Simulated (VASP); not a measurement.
# GeS in VASP: single point with PBE+D3(BJ)

Aim: the single point of GeS with PBE+D3(BJ).

Program: VASP 6.6.1. These are calculated values, not measurements. Logs are shortened: lines on timing, memory, paths and dates and some standing lists are left out, and cuts for length are marked.

## 1. The cell of the first run

The cell holds a slab with vacuum, 8 atoms: a = 3.650 Å, b = 4.300 Å, c = 27.914 Å, α = 90.00°, β = 90.00°, γ = 90.00°.

## 2. Single point, PBE+D3(BJ)

INCAR reads:

```
PREC     = Accurate       # precision mode
ENCUT    = 410            # plane-wave cutoff, eV
EDIFF    = 1E-6           # SCF threshold, eV
ISMEAR   = 0              # smearing method
SIGMA    = 0.05           # smearing width, eV
LREAL    = False          # projectors in reciprocal space
LASPH    = True           # aspherical terms in the spheres
NELM     = 120            # most SCF steps
ALGO     = Normal         # electronic algorithm
ISIF     = 2              # what is computed and relaxed
LWAVE    = False          # write WAVECAR
LCHARG   = False          # write CHGCAR
LDIPOL   = True         
IDIPOL   = 3            
DIPOL    = 0.5 0.5 0.500
GGA      = PE             # functional
IVDW     = 12             # dispersion correction
NBANDS   = 50             # bands
GGA_COMPAT= False        
NELMDL   = -8
```

KPOINTS reads:

```
regular mesh
0
Gamma
  7 6 1
```

POSCAR reads:

```
GeS
1.0
    3.6500000000      0.0000000000      0.0000000000
    0.0000000000      4.3000000000      0.0000000000
    0.0000000000      0.0000000000     27.9135199733
Ge S
4 4
Direct
    0.7500000000      0.6213038510      0.3575713951
    0.2500000000      0.1251279527      0.4513385894
    0.7500000000      0.8748829136      0.5486619826
    0.2500000000      0.3786873715      0.6424290962
    0.2500000000      1.0018121217      0.3657080377
    0.7500000000      0.5043146143      0.4424473467
    0.2500000000      0.4956854202      0.5575523479
    0.7500000000     -0.0018142450      0.6342912044
```

Potentials or basis: VASP PAW PBE potentials, release 64 (Ge_d, S).

The run is started by

```console
$ cat potpaw_PBE.64/Ge_d/POTCAR potpaw_PBE.64/S/POTCAR > POTCAR
$ mpirun -np 1 vasp_std > vasp.out
```

OUTCAR:

```text
PREC = Accurate
   ENCUT = 410
   EDIFF = 1E-6
   ISMEAR = 0
   LREAL = False
   LASPH = True
   NELM = 120
   ISIF = 2
   GGA = PE
   IVDW = 12
   NELMDL = -8
 IVDW          = 12

 ion  position               nearest neighbor table
   1  0.750  0.621  0.358-   6 2.42   5 2.46   5 2.46
   2  0.250  0.125  0.451-   5 2.45   6 2.46   6 2.46
   3  0.750  0.875  0.549-   8 2.45   7 2.46   7 2.46
   4  0.250  0.379  0.642-   7 2.42   8 2.46   8 2.46
   5  0.250  0.002  0.366-   2 2.45   1 2.46   1 2.46
   6  0.750  0.504  0.442-   1 2.42   2 2.46   2 2.46
   7  0.250  0.496  0.558-   4 2.42   3 2.46   3 2.46
   8  0.750  0.998  0.634-   3 2.45   4 2.46   4 2.46

  LATTYP: Found a simple orthorhombic cell.
 ALAT       =     3.6500000000
 B/A-ratio  =     1.1780821918
 C/A-ratio  =     7.6475397187

  Lattice vectors:

 A1 = (   3.6500000000,   0.0000000000,   0.0000000000)
 A2 = (   0.0000000000,   4.3000000000,   0.0000000000)
 A3 = (   0.0000000000,   0.0000000000,  27.9135199733)

Analysis of symmetry for initial positions (statically):
=====================================================================
 Subroutine PRICEL returns:
 Original cell was already a primitive cell.

 Routine SETGRP: Setting up the symmetry group for a
 simple orthorhombic supercell.

 Subroutine GETGRP returns: Found  2 space group operations
 (whereof  1 operations were pure point group operations)
 out of a pool of  8 trial point group operations.

The static configuration has the point symmetry C_1 .
 The point group associated with its full space group is C_1h.

Analysis of symmetry for dynamics (positions and initial velocities):
=====================================================================
 Subroutine PRICEL returns:
 Original cell was already a primitive cell.

 Routine SETGRP: Setting up the symmetry group for a
 simple orthorhombic supercell.

 Subroutine GETGRP returns: Found  2 space group operations
 (whereof  1 operations were pure point group operations)
 out of a pool of  8 trial point group operations.

The dynamic configuration has the point symmetry C_1 .
 The point group associated with its full space group is C_1h.

 Subroutine INISYM returns: Found  2 space group operations
 (whereof  1 operations are pure point group operations),
 and found     1 'primitive' translations

----------------------------------------------------------------------------------------

                                     Primitive cell

  volume of cell :     438.1027

  direct lattice vectors                    reciprocal lattice vectors
     3.650000000  0.000000000  0.000000000     0.273972603  0.000000000  0.000000000
     0.000000000  4.300000000  0.000000000     0.000000000  0.232558140  0.000000000
     0.000000000  0.000000000 27.913519973     0.000000000  0.000000000  0.035824934

  length of vectors
     3.650000000  4.300000000 27.913519973     0.273972603  0.232558140  0.035824934

  position of ions in fractional coordinates (direct lattice)
     0.750000000  0.621303851  0.357571395
     0.250000000  0.125127953  0.451338589
     0.750000000  0.874882914  0.548661983
     0.250000000  0.378687371  0.642429096
     0.250000000  0.001812122  0.365708038
     0.750000000  0.504314614  0.442447347
     0.250000000  0.495685420  0.557552348
     0.750000000  0.998185755  0.634291204

  ion indices of the primitive-cell ions
   primitive index   ion index
                 1           1
                 2           2
                 3           3
                 4           4
                 5           5
                 6           6
                 7           7
                 8           8

----------------------------------------------------------------------------------------

 KPOINTS: regular mesh

Automatic generation of k-mesh.
 Grid dimensions read from file:
 generate k-points for:    7    6    1

 Generating k-lattice:

  Cartesian coordinates                     Fractional coordinates (reciprocal lattice)
     0.039138943  0.000000000  0.000000000     0.142857143  0.000000000  0.000000000
     0.000000000  0.038759690  0.000000000     0.000000000  0.166666667  0.000000000
     0.000000000  0.000000000  0.035824934     0.000000000  0.000000000  1.000000000

  Length of vectors
     0.039138943  0.038759690  0.035824934

  Shift w.r.t. Gamma in fractional coordinates (k-lattice)
     0.000000000  0.000000000  0.000000000

 Subroutine IBZKPT returns following result:
 ===========================================

 Found     16 irreducible k-points:

 Following reciprocal coordinates:
            Coordinates               Weight
  0.000000  0.000000  0.000000      1.000000
  0.142857  0.000000  0.000000      2.000000
  0.285714  0.000000  0.000000      2.000000
  0.428571  0.000000  0.000000      2.000000
  0.000000  0.166667  0.000000      2.000000
  0.142857  0.166667  0.000000      4.000000
[... 8 lines left out ...]
  0.285714  0.500000  0.000000      2.000000
  0.428571  0.500000  0.000000      2.000000
   k-points           NKPTS =     16   k-points in BZ     NKDIM =     16   number of bands    NBANDS=     50
   number of dos      NEDOS =    301   number of ions     NIONS =      8
   total plane-waves  NPLWV = 129024
   dimension x,y,z NGX =    24 NGY =   28 NGZ =  192
   dimension x,y,z NGXF=    48 NGYF=   56 NGZF=  384
   ions per type =               4   4
   NGX,Y,Z   is equivalent  to a cutoff of  10.93, 10.83, 11.44 a.u.
   NGXF,Y,Z  is equivalent  to a cutoff of  21.86, 21.65, 22.87 a.u.
 SYSTEM =  unknown system
   PREC   = accura    normal or accurate (medium, high low for compatibility)
   ISTART =      0    job   : 0-new  1-cont  2-samecut
   ICHARG =      2    charge: 1-file 2-atom 10-const
   ISPIN  =      1    spin polarized calculation?
   LNONCOLLINEAR =      F non collinear calculations
   LSORBIT =      F    spin-orbit coupling
   LASPH  =      T    aspherical Exc in radial PAW
   ENCUT  =  410.0 eV  30.13 Ry    5.49 a.u.   6.03  7.10 46.09*2*pi/ulx,y,z
   NELM   =    120;   NELMIN=  2; NELMDL= -8     # of ELM steps
   EDIFF  = 0.1E-05   stopping-criterion for ELM
   LREAL  =      F    real-space projection
   EDIFFG = 0.1E-04   stopping-criterion for IOM
   NSW    =      0    number of steps for IOM
   IBRION =     -1    ionic relax: 0-MD 1-quasi-New 2-CG
   NFREE  =      0    steps in history (QN), initial steepest desc. (CG)
   ISIF   =      2    stress and relaxation
   ISYM   =      2    0-nonsym 1-usesym 2-fastsym
   POTIM  = 0.5000    time-step for ionic-motion
   TEBEG  =    0.0;   TEEND  =   0.0 temperature during run
   PSTRESS=    0.0 pullay stress
   NELECT =      80.0000    total number of electrons
   NUPDOWN=      -1.0000    fix difference up-down
   EMIN   =  10.00;   EMAX   =-10.00  energy-range for DOS
   EFERMI =   0.00;   METHOD = LEGACY
   ISMEAR =     0;   SIGMA  =   0.05  broadening in eV -4-tet -1-fermi 0-gaus
   EFERMI_NEDOS =   21; number of points for ismear=-14 and -15
   IALGO  =     38    algorithm
   IMIX   =      4    mixing-type and parameters
     AMIX     =   0.40;   BMIX     =  1.00
     AMIX_MAG =   1.60;   BMIX_MAG =  1.00
  volume/ion in A,a.u.               =      54.76       369.56
  Fermi-wavevector in a.u.,A,eV,Ry     =   0.928780  1.755140 11.736825  0.862632
  Thomas-Fermi vector in A             =   2.054993
   LORBIT       =      0    0 simple, 1 ext, 2 COOP (PROOUT), +10 PAW based schemes
   GGA     = PE    functional components
   LHFCALC =     F    Hartree Fock is set to
   AEXX    =    0.0000 exact exchange contribution
   IVDW    =    12    specifies the selected vdW correction
   LEPSILON=     F    determine dielectric tensor
   LRPA    =     F    only Hartree local field effects (RPA)
 non-spin polarized calculation
 Gauss-broadening in eV      SIGMA  =   0.05
  energy-cutoff  :      410.00
  volume of cell :      438.10
 maximum number of plane-waves:      8311
   NGX = 13   NGY = 15   NGZ = 93

 dipolmoment           0.000000      0.000000      0.000002 electrons x Angstroem

 number of electron      80.0000045 magnetization

 dipolmoment           0.000000      0.000000     -0.000013 electrons x Angstroem

 Free energy of the ion-electron system (eV)
  ---------------------------------------------------
  ext. energy  EPLUGINS =         0.00000000
  ---------------------------------------------------
  free energy    TOTEN  =       -36.48287040 eV

  energy without entropy =      -36.48287040  energy(sigma->0) =      -36.48287040

 E-fermi :  -0.9589     XC(G=0):  -4.2526

 val. band max:       -1.2441954547   @ k =   0.0000   0.3333   0.0000
 cond. band min:       0.1701738665   @ k =   0.0000   0.0000   0.0000
 fundamental gap:      1.4143693212
 Fermi energy:        -0.9588708372

 k-point     1 :       0.0000    0.0000    0.0000
  band No.  band energies     occupation
      1     -25.5278      2.00000
      2     -25.5262      2.00000
      3     -25.5228      2.00000
      4     -25.5218      2.00000
      5     -25.4868      2.00000
      6     -25.4859      2.00000
[... 42 lines left out ...]
     49       3.4351      0.00000
     50       3.4385      0.00000

 k-point     2 :       0.1429    0.0000    0.0000
  band No.  band energies     occupation
      1     -25.5261      2.00000
      2     -25.5256      2.00000
      3     -25.5227      2.00000
      4     -25.5227      2.00000
      5     -25.4866      2.00000
      6     -25.4859      2.00000
[... 42 lines left out ...]
     49       3.6209      0.00000
     50       3.6466      0.00000

 k-point     3 :       0.2857    0.0000    0.0000
  band No.  band energies     occupation
      1     -25.5279      2.00000
      2     -25.5272      2.00000
      3     -25.5193      2.00000
      4     -25.5186      2.00000
      5     -25.4862      2.00000
      6     -25.4858      2.00000
[... 678 lines left out ...]
     49       4.2239      0.00000
     50       4.4301      0.00000

 k-point    16 :       0.4286    0.5000    0.0000
  band No.  band energies     occupation
      1     -25.5325      2.00000
      2     -25.5319      2.00000
      3     -25.5150      2.00000
      4     -25.5145      2.00000
      5     -25.4853      2.00000
      6     -25.4851      2.00000
[... 42 lines left out ...]
     49       4.6249      0.00000
     50       4.8718      0.00000

------------------------ aborting loop because EDIFF is reached ----------------------------------------

 vacuum level on the upper side and lower side of the slab       (xc-potential included)        -0.136        -0.136

 Edisp (eV)   -2.17928

 E8    (eV) :    -0.9172

  FORCE on cell =-STRESS in cart. coord.  units (eV):
  Direction    XX          YY          ZZ          XY          YZ          ZX
  --------------------------------------------------------------------------------------
  -------------------------------------------------------------------------------------
  Total       0.98863     0.61822    -0.18331     0.00000     0.00743     0.00000
  in kB       3.61550     2.26090    -0.67039     0.00000     0.02717     0.00000
  external pressure =        1.74 kB  Pullay stress =        0.00 kB

 VOLUME and BASIS-vectors are now :
 -----------------------------------------------------------------------------
  energy-cutoff  :      410.00
  volume of cell :      438.10
      direct lattice vectors                 reciprocal lattice vectors
     3.650000000  0.000000000  0.000000000     0.273972603  0.000000000  0.000000000
     0.000000000  4.300000000  0.000000000     0.000000000  0.232558140  0.000000000
     0.000000000  0.000000000 27.913519973     0.000000000  0.000000000  0.035824934

 POSITION                                       TOTAL-FORCE (eV/Angst)
 -----------------------------------------------------------------------------------
      2.73750      2.67161      9.98108         0.000000     -0.001780     -0.008467
      0.91250      0.53805     12.59845         0.000000     -0.002680      0.010628
      2.73750      3.76200     15.31509         0.000000      0.002416     -0.010822
      0.91250      1.62836     17.93246         0.000000      0.001976      0.008278
      0.91250      0.00779     10.20820         0.000000      0.000614     -0.001561
      2.73750      2.16855     12.35026         0.000000      0.000912     -0.000108
      0.91250      2.13145     15.56325         0.000000     -0.000741      0.000270
      2.73750      4.29220     17.70530         0.000000     -0.000717      0.001781
 -----------------------------------------------------------------------------------
    total drift:                                0.000000      0.000018      0.000007

  FREE ENERGIE OF THE ION-ELECTRON SYSTEM (eV)
  ---------------------------------------------------
  free  energy   TOTEN  =       -38.6621508170 eV

  energy  without entropy=      -38.6621508170  energy(sigma->0) =      -38.66215082

 vacuum level on the upper side and lower side of the slab         3.548         3.548
```

Run time: 9.8 min. Hardware: 1 thread of Oxide Virtual Turin-like, shared host; peak memory 0.44 GiB.

What came out:

| Quantity | Value |
| --- | --- |
| Free energy | -38.6622 eV |
| Largest force | 0.011 eV/Å |
| Band gap on the k mesh | 1.41 eV (least direct gap 1.43 eV) |
| Dispersion energy per atom | -0.272 eV |

Forces in eV/Å, atoms in the order of the input:
```
Ge   0.000 -0.002 -0.008
Ge   0.000 -0.003  0.011
Ge   0.000  0.002 -0.011
Ge   0.000  0.002  0.008
S    0.000  0.001 -0.002
S    0.000  0.001  0.000
S    0.000 -0.001  0.000
S    0.000 -0.001  0.002
```

Levels at points of the mesh, in eV from the valence-band top:
```
           k point  band 36  band 37  band 38  band 39  band 40  band 41  band 42  band 43  band 44  band 45
(0.00, 0.00, 0.00)    -1.79    -1.57    -1.57    -0.38    -0.01     1.41     2.56     2.91     2.94     3.55
(0.00, 0.50, 0.00)    -2.03    -0.65    -0.41    -0.34    -0.05     1.92     2.26     2.34     2.59     3.02
```
